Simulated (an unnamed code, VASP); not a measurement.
Fe: VASP beside the unnamed code

```
CELL_PARAMETERS angstrom
-1.37485 1.37485 1.37485
1.37485 -1.37485 1.37485
1.37485 1.37485 -1.37485
ATOMIC_POSITIONS crystal
Fe 0.00000 0.00000 0.00000
```

Alike in both runs: task single point; functional LDA; k mesh 22 × 22 × 22; occupations gaussian, width 0.05 eV; collinear spin.

|  | VASP | unnamed code |
| --- | --- | --- |
| version | VASP 6.6.1 | unnamed code |
| potentials or method | VASP PAW LDA potentials, release 64 (Fe_sv) | scalar-relativistic, plane waves, PAW |
| plane-wave cutoff (eV) | 690 | 420 |
| valence electrons in the cell | 16 | 16 |

The unnamed code gave:

```
gap on the k mesh at the Fermi level (eV)                     : none
pressure (GPa)                                                : 0.1
net moment per atom (μB)                                      : 1.98
size of the moment on the site where the two differ most (μB) : 1.98
```

Problem. Estimate VASP's values.

Solution. gap on the k mesh at the Fermi level (eV): none; pressure (GPa): -2.3; net moment per atom (μB): 1.93; size of the moment on the site where the two differ most (μB): 1.90.

LDA's correlation is that of Perdew and Zunger in VASP and of Perdew and Wang (1992) in the unnamed code. Site moments also hang on the region over which each program counts them. A gap of «none» marks a metal or a gap that the smearing closes.

Time and hardware:

|  | VASP | unnamed code |
| --- | --- | --- |
| wall time | not given | 11 s |
| run on | 1 core | 1 thread |
| processor | AMD EPYC 7R43 (Zen 3) | Intel Xeon Platinum 8259CL (Skylake/Cascade Lake) |
| launch command | `mpirun -np 1 vasp_std > vasp.out` | `dft run input.yaml --threads 1 --pin off --max-ram 2560MiB --backend cpu --events-out ev --progress --plain --runs-dir out` |

Each run was timed once on a host shared with other jobs, which can slow it. A run may also have computed things that aren't shown. The unnamed code was a development build.
